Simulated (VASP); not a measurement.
# Si (Fd-3m) in VASP: single point with HSE06

Aim: the single point of Si with HSE06.

All numbers are computed with VASP 6.6.1; they aren't measurements. Logs are shortened: lines on timing, memory, paths and dates and some standing lists are left out, and cuts for length are marked.

### 1 The cell of the first run

The structure is cubic, space group Fd-3m (No. 227). The conventional cell has a = 5.431 Å, b = 5.431 Å, c = 5.431 Å, α = 90.00°, β = 90.00°, γ = 90.00°. Within 3.1 Å of Si (site symmetry -43m) lie 4 Si at 2.35 Å.

### 2 Single point, HSE06

Input file POSCAR:

```
Si
1.0
    5.4310000000      0.0000000000      0.0000000000
    0.0000000000      5.4310000000      0.0000000000
    0.0000000000      0.0000000000      5.4310000000
Si
8
Direct
    0.0000000000      0.0000000000      0.0000000000
    0.0000000000      0.5000000000      0.5000000000
    0.5000000000      0.0000000000      0.5000000000
    0.5000000000      0.5000000000      0.0000000000
    0.2500000000      0.2500000000      0.2500000000
    0.2500000000      0.7500000000      0.7500000000
    0.7500000000      0.2500000000      0.7500000000
    0.7500000000      0.7500000000      0.2500000000
```

Input file INCAR.step1:

```
PREC     = Accurate       # precision mode
ENCUT    = 400            # plane-wave cutoff, eV
EDIFF    = 1E-5           # SCF threshold, eV
ISMEAR   = 0              # smearing method
SIGMA    = 0.01           # smearing width, eV
LREAL    = False          # projectors in reciprocal space
LASPH    = True           # aspherical terms in the spheres
NELM     = 120            # most SCF steps
ALGO     = Normal         # electronic algorithm
ISIF     = 2              # what is computed and relaxed
LWAVE    = True           # write WAVECAR
LCHARG   = False          # write CHGCAR
NBANDS   = 26             # bands
GGA      = PE             # functional
GGA_COMPAT= False
```

Input file INCAR.step2:

```
PREC     = Accurate       # precision mode
ENCUT    = 400            # plane-wave cutoff, eV
EDIFF    = 1E-6           # SCF threshold, eV
ISMEAR   = 0              # smearing method
SIGMA    = 0.01           # smearing width, eV
LREAL    = False          # projectors in reciprocal space
LASPH    = True           # aspherical terms in the spheres
NELM     = 120            # most SCF steps
ALGO     = Normal         # electronic algorithm
ISIF     = 2              # what is computed and relaxed
LWAVE    = False          # write WAVECAR
LCHARG   = False          # write CHGCAR
GGA      = PE             # functional
LHFCALC  = True           # exact exchange
HFSCREEN = 0.2079         # screening, 1/A
PRECFOCK = Normal       
NBANDS   = 26             # bands
ISTART   = 1            
GGA_COMPAT= False
```

Input file KPOINTS:

```
Automatic mesh
0
Gamma
  2 2 2
```

Potentials or basis: VASP PAW PBE potentials, release 64 (Si).

Started as:

```sh
$ cat potpaw_PBE.64/Si/POTCAR > POTCAR
$ cp INCAR.step1 INCAR
$ mpirun -np 1 vasp_std > vasp.out
$ cp INCAR.step2 INCAR
$ mpirun -np 1 vasp_std > vasp.out
```

OUTCAR:

```text
PREC = Accurate
   ENCUT = 400
   EDIFF = 1E-6
   ISMEAR = 0
   LREAL = False
   LASPH = True
   NELM = 120
   ISIF = 2
   GGA = PE
   LHFCALC = True
   HFSCREEN = 0.2079
   PRECFOCK = Normal
   ISTART = 1

 ion  position               nearest neighbor table
   1  0.000  0.000  0.000-   5 2.35   6 2.35   7 2.35   8 2.35
   2  0.000  0.500  0.500-   5 2.35   6 2.35   7 2.35   8 2.35
   3  0.500  0.000  0.500-   5 2.35   6 2.35   7 2.35   8 2.35
   4  0.500  0.500  0.000-   5 2.35   6 2.35   7 2.35   8 2.35
   5  0.250  0.250  0.250-   1 2.35   2 2.35   3 2.35   4 2.35
   6  0.250  0.750  0.750-   1 2.35   2 2.35   3 2.35   4 2.35
   7  0.750  0.250  0.750-   1 2.35   2 2.35   3 2.35   4 2.35
   8  0.750  0.750  0.250-   1 2.35   2 2.35   3 2.35   4 2.35

  LATTYP: Found a simple cubic cell.
 ALAT       =     5.4310000000

  Lattice vectors:

 A1 = (   5.4310000000,   0.0000000000,   0.0000000000)
 A2 = (   0.0000000000,   5.4310000000,   0.0000000000)
 A3 = (   0.0000000000,   0.0000000000,   5.4310000000)

Analysis of symmetry for initial positions (statically):
=====================================================================
 Subroutine PRICEL returns following result:

  LATTYP: Found a face centered cubic cell.
 ALAT       =     5.4310000000

  Lattice vectors:

 A1 = (   2.7155000000,  -2.7155000000,   0.0000000000)
 A2 = (   2.7155000000,   0.0000000000,   2.7155000000)
 A3 = (   0.0000000000,  -2.7155000000,   2.7155000000)

   4 primitive cells build up your supercell.

 Routine SETGRP: Setting up the symmetry group for a
 simple cubic supercell.

 Subroutine GETGRP returns: Found 48 space group operations
 (whereof 24 operations were pure point group operations)
 out of a pool of 48 trial point group operations.

The static configuration has the point symmetry T_d .
 The point group associated with its full space group is O_h .

Analysis of symmetry for dynamics (positions and initial velocities):
=====================================================================
 Subroutine PRICEL returns following result:

  LATTYP: Found a face centered cubic cell.
 ALAT       =     5.4310000000

  Lattice vectors:

 A1 = (   2.7155000000,  -2.7155000000,   0.0000000000)
 A2 = (   2.7155000000,   0.0000000000,   2.7155000000)
 A3 = (   0.0000000000,  -2.7155000000,   2.7155000000)

   4 primitive cells build up your supercell.

 Routine SETGRP: Setting up the symmetry group for a
 simple cubic supercell.

 Subroutine GETGRP returns: Found 48 space group operations
 (whereof 24 operations were pure point group operations)
 out of a pool of 48 trial point group operations.

The dynamic configuration has the point symmetry T_d .
 The point group associated with its full space group is O_h .

 Subroutine INISYM returns: Found 48 space group operations
 (whereof 24 operations are pure point group operations),
 and found     4 'primitive' translations

----------------------------------------------------------------------------------------

                                     Primitive cell

  volume of cell :      40.0479

  direct lattice vectors                    reciprocal lattice vectors
     2.715500000 -2.715500000  0.000000000     0.184128153 -0.184128153 -0.184128153
     2.715500000  0.000000000  2.715500000     0.184128153  0.184128153  0.184128153
     0.000000000 -2.715500000  2.715500000    -0.184128153 -0.184128153  0.184128153

  length of vectors
     3.840296929  3.840296929  3.840296929     0.318919316  0.318919316  0.318919316

  position of ions in fractional coordinates (direct lattice)
     0.000000000  0.000000000  0.000000000
     0.750000000  0.750000000  0.750000000

  ion indices of the primitive-cell ions
   primitive index   ion index
                 1           1
                 2           5

----------------------------------------------------------------------------------------

 KPOINTS: Automatic mesh

Automatic generation of k-mesh.
 Grid dimensions read from file:
 generate k-points for:    2    2    2

 Generating k-lattice:

  Cartesian coordinates                     Fractional coordinates (reciprocal lattice)
     0.092064077  0.000000000  0.000000000     0.500000000  0.000000000  0.000000000
     0.000000000  0.092064077  0.000000000     0.000000000  0.500000000  0.000000000
     0.000000000  0.000000000  0.092064077     0.000000000  0.000000000  0.500000000

  Length of vectors
     0.092064077  0.092064077  0.092064077

  Shift w.r.t. Gamma in fractional coordinates (k-lattice)
     0.000000000  0.000000000  0.000000000

 Subroutine IBZKPT returns following result:
 ===========================================

 Found      4 irreducible k-points:

 Following reciprocal coordinates:
            Coordinates               Weight
  0.000000  0.000000  0.000000      1.000000
  0.500000  0.000000  0.000000      3.000000
  0.500000  0.500000  0.000000      3.000000
  0.500000  0.500000  0.500000      1.000000
   k-points           NKPTS =      4   k-points in BZ     NKDIM =      8   number of bands    NBANDS=     26
   number of dos      NEDOS =    301   number of ions     NIONS =      8
   total plane-waves  NPLWV =  46656
   dimension x,y,z NGX =    36 NGY =   36 NGZ =   36
   dimension x,y,z NGXF=    72 NGYF=   72 NGZF=   72
   ions per type =               8
   NGX,Y,Z   is equivalent  to a cutoff of  11.02, 11.02, 11.02 a.u.
   NGXF,Y,Z  is equivalent  to a cutoff of  22.04, 22.04, 22.04 a.u.
 SYSTEM =  unknown system
   PREC   = accura    normal or accurate (medium, high low for compatibility)
   ISTART =      1    job   : 0-new  1-cont  2-samecut
   ICHARG =      0    charge: 1-file 2-atom 10-const
   ISPIN  =      1    spin polarized calculation?
   LNONCOLLINEAR =      F non collinear calculations
   LSORBIT =      F    spin-orbit coupling
   LASPH  =      T    aspherical Exc in radial PAW
   ENCUT  =  400.0 eV  29.40 Ry    5.42 a.u.   8.86  8.86  8.86*2*pi/ulx,y,z
   NELM   =    120;   NELMIN=  2; NELMDL=  0     # of ELM steps
   EDIFF  = 0.1E-05   stopping-criterion for ELM
   LREAL  =      F    real-space projection
   EDIFFG = 0.1E-04   stopping-criterion for IOM
   NSW    =      0    number of steps for IOM
   IBRION =     -1    ionic relax: 0-MD 1-quasi-New 2-CG
   NFREE  =      0    steps in history (QN), initial steepest desc. (CG)
   ISIF   =      2    stress and relaxation
   ISYM   =      3    0-nonsym 1-usesym 2-fastsym
   POTIM  = 0.5000    time-step for ionic-motion
   TEBEG  =    0.0;   TEEND  =   0.0 temperature during run
   PSTRESS=    0.0 pullay stress
   NELECT =      32.0000    total number of electrons
   NUPDOWN=      -1.0000    fix difference up-down
   EMIN   =  10.00;   EMAX   =-10.00  energy-range for DOS
   EFERMI =   0.00;   METHOD = LEGACY
   ISMEAR =     0;   SIGMA  =   0.01  broadening in eV -4-tet -1-fermi 0-gaus
   EFERMI_NEDOS =   21; number of points for ismear=-14 and -15
   IALGO  =     38    algorithm
   IMIX   =      1    mixing-type and parameters
     AMIX     =   0.40;   BMIX     =  1.00
     AMIX_MAG =   1.60;   BMIX_MAG =  1.00
  volume/ion in A,a.u.               =      20.02       135.13
  Fermi-wavevector in a.u.,A,eV,Ry     =   0.956999  1.808467 12.460868  0.915848
  Thomas-Fermi vector in A             =   2.085978
   LORBIT       =      0    0 simple, 1 ext, 2 COOP (PROOUT), +10 PAW based schemes
   GGA     = PE    functional components
   LHFCALC =     T    Hartree Fock is set to
   PRECFOCK=normal    Normal, Fast or Accurate (Low or Medium for compatibility)
   ENCUT4O =  -1.0   cutoff for four orbital integrals eV
   NKREDX  =     1    reduce k-point grid by
   NKREDY  =     1    reduce k-point grid by
   NKREDZ  =     1    reduce k-point grid by
   AEXX    =    0.2500 exact exchange contribution
   HFSCREEN=    0.2079 screening length (either q_TF or 0.3 A-1)
   HFSCREENC=   0.2079 screening length for correlation (either q_TF or 0.3 A-1)
   ENCUTFOCK=  -1.0 apply spherical cutoff to Coloumb kernel
   IVDW    =     0    specifies the selected vdW correction
   LEPSILON=     F    determine dielectric tensor
   LRPA    =     F    only Hartree local field effects (RPA)
 non-spin polarized calculation
 Gauss-broadening in eV      SIGMA  =   0.01
  energy-cutoff  :      400.00
  volume of cell :      160.19
 maximum number of plane-waves:      2945
 NGX is ok and might be reduce to    36

 number of electron      31.9999993 magnetization

 Free energy of the ion-electron system (eV)
  ---------------------------------------------------
  ext. energy  EPLUGINS =         0.00000000
  ---------------------------------------------------
  free energy    TOTEN  =       -49.47038293 eV

  energy without entropy =      -49.47038293  energy(sigma->0) =      -49.47038293

 E-fermi :   5.5482     XC(G=0):  -7.8271

 val. band max:        5.4755789775   @ k =   0.0000   0.0000   0.0000
 cond. band min:       6.8113959894   @ k =   0.0000   0.0000   0.0000
 fundamental gap:      1.3358170119
 Fermi energy:         5.5481643912

 k-point     1 :       0.0000    0.0000    0.0000
  band No.  band energies     occupation
      1      -7.7746      2.00000
      2      -3.1540      2.00000
      3      -3.1540      2.00000
      4      -3.1540      2.00000
      5      -3.1540      2.00000
      6      -3.1540      2.00000
[... 18 lines left out ...]
     25       8.8447      0.00000
     26       9.8602      0.00000

 k-point     2 :       0.5000    0.0000    0.0000
  band No.  band energies     occupation
      1      -6.5739      2.00000
      2      -6.5739      2.00000
      3      -2.9716      2.00000
      4      -2.9716      2.00000
      5      -2.9716      2.00000
      6      -2.9716      2.00000
[... 18 lines left out ...]
     25      11.4834      0.00000
     26      11.4834      0.00000

 k-point     3 :       0.5000    0.5000    0.0000
  band No.  band energies     occupation
      1      -5.5029      2.00000
      2      -5.5029      2.00000
      3      -5.5029      2.00000
      4      -5.5029      2.00000
      5      -0.5329      2.00000
      6      -0.5329      2.00000
[... 18 lines left out ...]
     25      11.4896      0.00000
     26      11.4896      0.00000

 k-point     4 :       0.5000    0.5000    0.5000
  band No.  band energies     occupation
      1      -5.1817      2.00000
      2      -5.1817      2.00000
      3      -5.1817      2.00000
      4      -5.1817      2.00000
      5      -2.1984      2.00000
      6      -2.1984      2.00000
[... 18 lines left out ...]
     25       9.6441      0.00000
     26       9.6441      0.00000

------------------------ aborting loop because EDIFF is reached ----------------------------------------

  FORCE on cell =-STRESS in cart. coord.  units (eV):
  Direction    XX          YY          ZZ          XY          YZ          ZX
  --------------------------------------------------------------------------------------
  -------------------------------------------------------------------------------------
  Total        0.8924945      0.8924945      0.8924945     -0.0000000     -0.0000000      0.0000000
  in kB        8.9264080      8.9264080      8.9264080     -0.0000000     -0.0000000      0.0000000
  external PRESSURE =       8.9264080 kB  Pullay stress =       0.0000000 kB

 VOLUME and BASIS-vectors are now :
 -----------------------------------------------------------------------------
  energy-cutoff  :      400.00
  volume of cell :      160.19
      direct lattice vectors                 reciprocal lattice vectors
     5.431000000  0.000000000  0.000000000     0.184128153  0.000000000  0.000000000
     0.000000000  5.431000000  0.000000000     0.000000000  0.184128153  0.000000000
     0.000000000  0.000000000  5.431000000     0.000000000  0.000000000  0.184128153

 POSITION                                       TOTAL-FORCE (eV/Angst)
 -----------------------------------------------------------------------------------
      0.00000      0.00000      0.00000        -0.000000      0.000000      0.000000
      0.00000      2.71550      2.71550         0.000000     -0.000000      0.000000
      2.71550      0.00000      2.71550         0.000000     -0.000000      0.000000
      2.71550      2.71550      0.00000         0.000000     -0.000000      0.000000
      1.35775      1.35775      1.35775        -0.000000     -0.000000     -0.000000
      1.35775      4.07325      4.07325        -0.000000      0.000000     -0.000000
      4.07325      1.35775      4.07325        -0.000000     -0.000000     -0.000000
      4.07325      4.07325      1.35775         0.000000      0.000000      0.000000
 -----------------------------------------------------------------------------------
    total drift:                               -0.000000     -0.000003      0.000005

  FREE ENERGIE OF THE ION-ELECTRON SYSTEM (eV)
  ---------------------------------------------------
  free  energy   TOTEN  =       -49.4703829328 eV

  energy  without entropy=      -49.4703829328  energy(sigma->0) =      -49.47038293
```

Run time: 4 min. Hardware: 1 thread of Intel Xeon 8481C, shared host; peak memory 0.31 GiB.

Results:

```
Free energy            : -49.4704 eV
Pressure               : 0.9 GPa
Band gap on the k mesh : 1.34 eV
```

Caveat: the k points lie up to 0.58 Å⁻¹ apart; the PAW data sets were made with another functional, which shifts forces and pressure a little. A k mesh can miss the band edges.
